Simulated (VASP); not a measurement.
Wanted: the native input for a VASP 6.6.1 run.

```
Task                   : single point
Functional             : PBE
Dispersion             : D3(BJ)
Potentials or basis    : VASP PAW PBE potentials, release 64 (Si, N)
Cutoff                 : 520 eV
k mesh                 : 9 × 9 × 1
Occupations            : gaussian, width 0.1 eV
Spin                   : collinear spin, ferromagnetic start
Starting moments       : [0.0, 0.0, 3.0] μB
Dipole correction      : yes
Further INCAR settings : ALGO = Normal; EDIFF = 1e-06; NBANDS = 18
```

The structure of Si2N lies in POSCAR:

```
Si2N
1.0
    3.8472023606      0.0000000000      0.0000000000
   -1.9236011803      3.3317749778      0.0000000000
    0.0000000000      0.0000000000     15.9723485690
Si N
2 1
Direct
    0.3333333333      0.6666666667      0.2800056954
    0.6666666667      0.3333333333      0.2504328016
    0.8333333333      1.0000000000      0.3132711117
```

One way to write it, as run:

INCAR

```
SYSTEM = Si2N
  ALGO = Normal
  DIPOL = 0.5 0.5 0.281
  EDIFF = 1E-6
  ENCUT = 520
  GGA = PE
  IDIPOL = 3
  ISIF = 2
  ISMEAR = 0
  ISPIN = 2
  IVDW = 12
  LASPH = .TRUE.
  LCHARG = .FALSE.
  LDIPOL = .TRUE.
  LORBIT = 11
  LREAL = .FALSE.
  LWAVE = .FALSE.
  MAGMOM = 0 0 3
  NBANDS = 18
  NELM = 150
  PREC = Accurate
  SIGMA = 0.1
```

KPOINTS

```
k-points
0
G
  9 9 1
  0 0 0
```

Potentials or basis: VASP PAW PBE potentials, release 64 (Si, N).

Run with:

```console
$ cat potpaw_PBE.64/Si/POTCAR potpaw_PBE.64/N/POTCAR > POTCAR
$ mpirun -np 1 vasp_std > vasp.out
```

Results of the run:

- Largest force: 1.652 eV/Å
- Net moment: 0.00 μB per cell
- Valence electrons inside the program's atomic spheres: Si 1.65; N 3.60
- Dispersion energy per atom: -0.132 eV

It took 11 min on 1 thread of Intel(R) Xeon(R) Platinum 8259CL CPU @ 2.50GHz (Skylake/Cascade Lake), on a shared host, peak memory 0.53 GiB.
